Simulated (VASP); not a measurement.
A run of VASP 6.6.1:

INCAR

```
PREC     = Accurate       # precision mode
ENCUT    = 520            # plane-wave cutoff, eV
EDIFF    = 1E-6           # SCF threshold, eV
ISMEAR   = 0              # smearing method
SIGMA    = 0.02           # smearing width, eV
LREAL    = False          # projectors in reciprocal space
LASPH    = True           # aspherical terms in the spheres
NELM     = 200            # most SCF steps
ALGO     = Normal         # electronic algorithm
ISIF     = 2              # what is computed and relaxed
LWAVE    = False          # write WAVECAR
LCHARG   = False          # write CHGCAR
LNONCOLLINEAR= True           # non-collinear magnetism
MAGMOM   = 0 0 0 0 0 0 0 0 0 0 0 0 # initial moments
LORBIT   = 11             # projections on sites
LSORBIT  = True           # spin-orbit coupling
GGA_COMPAT= False        
LORBMOM  = True         
LDIPOL   = True         
IDIPOL   = 3            
DIPOL    = 0.5 0.5 0.495
GGA      = PE             # functional
IVDW     = 12             # dispersion correction
NBANDS   = 34             # bands
NELMDL   = -8
```

Contents of KPOINTS:

```
regular mesh
0
Gamma
  9 9 1
```

POSCAR

```
SnH2C
1.0
    3.5879161018      0.0000000000      0.0000000000
   -1.7939580509      3.1072264908      0.0000000000
    0.0000000000      0.0000000000     32.0000000000
C Sn H
1 1 2
Direct
    0.3333333333      0.6666666667      0.5104690190
    0.6666666667      0.3333333333      0.4895330721
    0.3333333333      0.6666666667      0.5448764939
    0.6666666667      0.3333333333      0.4354339150
```

Potentials or basis: VASP PAW PBE potentials, release 64 (C, Sn_d, H).

The run is started by

```bash
$ cat potpaw_PBE.64/C/POTCAR potpaw_PBE.64/Sn_d/POTCAR potpaw_PBE.64/H/POTCAR > POTCAR
$ mpirun -np 1 vasp_ncl > vasp.out
```

Hardware: 1 thread of Intel Xeon 8259CL, on a shared host.

**Question.** Estimate the wall time of this run.

**Answer.** Run time: 37 min on 1 thread of Intel Xeon 8259CL (shared host), peak memory 1.3 GiB. Counts: scf iterations 29, k points 19.
